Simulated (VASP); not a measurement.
Here is a VASP 6.6.1 calculation.

File INCAR:

```
SYSTEM = HfN
ALGO = Normal
EDIFF = 1E-7
EDIFFG = -0.002
ENCUT = 600
GGA = PE
GGA_COMPAT = .False.
IBRION = 2
ISIF = 3
ISMEAR = 0
LASPH = .True.
LCHARG = .False.
LREAL = .False.
LWAVE = .False.
NELM = 120
NELMIN = 4
NSW = 100
PREC = Accurate
SIGMA = 0.1
```

KPOINTS

```
k-points
0
Gamma
  16 16 16
  0 0 0
```

File POSCAR:

```
HfN
1.0
    0.0000000000      2.2749329837      2.2749329837
    2.2749329837      0.0000000000      2.2749329837
    2.2749329837      2.2749329837      0.0000000000
Hf N
1 1
Direct
    0.0000000000      0.0000000000      0.0000000000
    0.5000000000      0.5000000000      0.5000000000
```

Potentials or basis: VASP PAW PBE potentials, release 64 (Hf_pv, N).

The run is started by

```bash
$ cat potpaw_PBE.64/Hf_pv/POTCAR potpaw_PBE.64/N/POTCAR > POTCAR
$ mpirun -np 1 vasp_std > vasp.out
```

Q: Predict the relaxed cell.

A: a = 3.206 Å, b = 3.206 Å, c = 3.206 Å, α = 60.00°, β = 60.00°, γ = 60.00°.

Q: Predict the band gap on the k mesh.

A: Zero (an odd number of electrons rules out a gap without spin polarisation).

Q: What does it give for the space group after relaxing (to 0.1 Å)?

A: Fm-3m (No. 225).

Q: Estimate the relaxed volume.

A: 11.65 Å³/atom.

Step by step:
| step | energy change (eV) | largest force (eV/Å) | pressure (GPa) | volume (Å³) |
| --- | --- | --- | --- | --- |
| 1 | 0.0000 | 0.0000 | -2.80 | 23.55 |
| 2 | 0.0052 | 0.0000 | 5.45 | 22.85 |
| 3 | -0.0022 | 0.0000 | -0.01 | 23.30 |

Caveat: spin-orbit coupling is left out, which moves the levels of the heavy elements; an odd number of electrons without spin polarisation forces a metal; a magnetic or distorted state may lie lower.

Cost: the PBE cell relaxation behind this (2 atoms in its input) took 3.1 min (wall time) on one MPI rank of Intel Xeon 8481C. The host was shared, so the time is rough.
